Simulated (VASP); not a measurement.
Set up this calculation in VASP 6.6.1, as the native input.

```yaml
Task: single point
Functional: LDA
Potentials_or_basis: VASP PAW LDA potentials, release 64 (Ta_sv_GW, N)
Cutoff: 700 eV
k_mesh: 10 × 10 × 10
Occupations: gaussian, width 0.05 eV
Spin: non-collinear spin, zero start, spin-orbit coupling
Starting_moments: "[[0.0, 0.0, 0.0], [0.0, 0.0, 0.0]] μB"
Dipole_correction: no
Further_INCAR_settings: ALGO = Normal; EDIFF = 1e-06; NBANDS = 30
```

The structure of TaN lies in POSCAR:

```
TaN
1.0
    0.0000000000      2.1790013101      2.1790013101
    2.1790013101      0.0000000000      2.1790013101
    2.1790013101      2.1790013101      0.0000000000
Ta N
1 1
Direct
    0.5000000000      0.5000000000      0.5000000000
    0.0000000000      0.0000000000      0.0000000000
```

These files were run (other wordings do the same):

INCAR

```
PREC     = Accurate       # precision mode
ENCUT    = 700            # plane-wave cutoff, eV
EDIFF    = 1E-6           # SCF threshold, eV
ISMEAR   = 0              # smearing method
SIGMA    = 0.05           # smearing width, eV
LREAL    = False          # projectors in reciprocal space
LASPH    = True           # aspherical terms in the spheres
NELM     = 200            # most SCF steps
ALGO     = Normal         # electronic algorithm
ISIF     = 2              # what is computed and relaxed
LWAVE    = False          # write WAVECAR
LCHARG   = False          # write CHGCAR
LNONCOLLINEAR= True           # non-collinear magnetism
MAGMOM   = 0 0 0 0 0 0    # initial moments
LORBIT   = 11             # projections on sites
LSORBIT  = True           # spin-orbit coupling
GGA_COMPAT= False        
LORBMOM  = True         
LMAXMIX  = 4              # l up to which the mixer works
GGA      = CA             # functional
NBANDS   = 30             # bands
```

KPOINTS

```
Automatic mesh
0
Gamma
  10 10 10
```

Potentials or basis: VASP PAW LDA potentials, release 64 (Ta_sv_GW, N).

The run is started by

```console
$ cat potpaw_LDA.64/Ta_sv_GW/POTCAR potpaw_LDA.64/N/POTCAR > POTCAR
$ mpirun -np 1 vasp_ncl > vasp.out
```

It gave:

```yaml
Pressure: -1.1 GPa
Net_moment: 0.00 μB per cell
Valence_electrons_inside_the_program's_atomic_spheres: Ta 11.68; N 3.74
```

It took 85 s on 1 thread of AMD EPYC 7R13 Processor (Zen 3) (shared host), peak memory 0.22 GiB.
